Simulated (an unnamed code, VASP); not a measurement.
# KBa in VASP and in the unnamed code

The input INCAR:

```
PREC = Accurate ; ENCUT = 520
EDIFF = 1E-6 ; ISMEAR = 0
SIGMA = 0.1 ; LREAL = F
LASPH = T ; NELM = 100
ALGO = Normal ; ISIF = 2
LWAVE = F ; LCHARG = T
GGA = PE ; LELF = T
LVHAR = T ; NBANDS = 16
```

The input KPOINTS:

```
Automatic mesh
0
Gamma
  6 6 4
```

POSCAR

```
KBa
1.0
    3.9003097294      0.0000000000      0.0000000000
    0.0000000000      3.9003097294      0.0000000000
    0.0000000000      0.0000000000      5.1121916810
K Ba
1 1
Direct
    0.5000000000      0.5000000000      0.5000000000
    0.0000000000      0.0000000000      0.0000000000
```

Input for the unnamed code:

```yaml
crystal:
  lattice:
    - [3.9003097294, 0.0, 0.0]
    - [0.0, 3.9003097294, 0.0]
    - [0.0, 0.0, 5.112191681]
  atoms:
    - { symbol: K, position: [0.5, 0.5, 0.5] }
    - { symbol: Ba, position: [0.0, 0.0, 0.0] }
basis:
  ecutwfc: 420
kpoints:
  mp_grid: { grid: [6, 6, 4] }
hamiltonian:
  xc: pbe
scf:
  occupations: { method: gaussian, width: 0.1 }
  lower_state_search: "off"
output:
  forces: true
  stress: true
  eigenvalues: true
```

Alike in both runs: task single point; functional PBE; k mesh 6 × 6 × 4; occupations gaussian, width 0.1 eV; no spin polarisation.

|  | VASP | unnamed code |
| --- | --- | --- |
| version | VASP 6.6.1 | unnamed code |
| potentials or method | VASP PAW PBE potentials, release 64 (K_sv, Ba_sv) | scalar-relativistic, plane waves, PAW |
| plane-wave cutoff (eV) | 520 | 420 |
| valence electrons in the cell | 19 | 19 |

The unnamed code gave:

* gap on the k mesh at the Fermi level (eV): none
* pressure (GPa): 7.8
* traceless stress, the component that is largest in VASP (GPa): 0.55

Q: Estimate VASP's values.

A: gap on the k mesh at the Fermi level (eV): none; pressure (GPa): 7.9; traceless stress, the component that is largest in VASP (GPa): 0.49.

A gap of «none» marks a metal or a gap that the smearing closes. With one functional, cell and mesh, what is left measures potentials, basis and numerics.

Neither program's run includes spin-orbit coupling.

Cost of the runs:

- unnamed code: 2.3 s of wall time on 1 thread of an Arm Neoverse V1, started by `dft run input.yaml --threads 1 --pin off --max-ram 2560MiB --backend cpu --events-out ev --progress --plain --runs-dir out`.

Each run was timed once on a host shared with other jobs, which can slow it. A time includes anything else that the run computed. The unnamed code was a development build. These times show the scale of the cost.
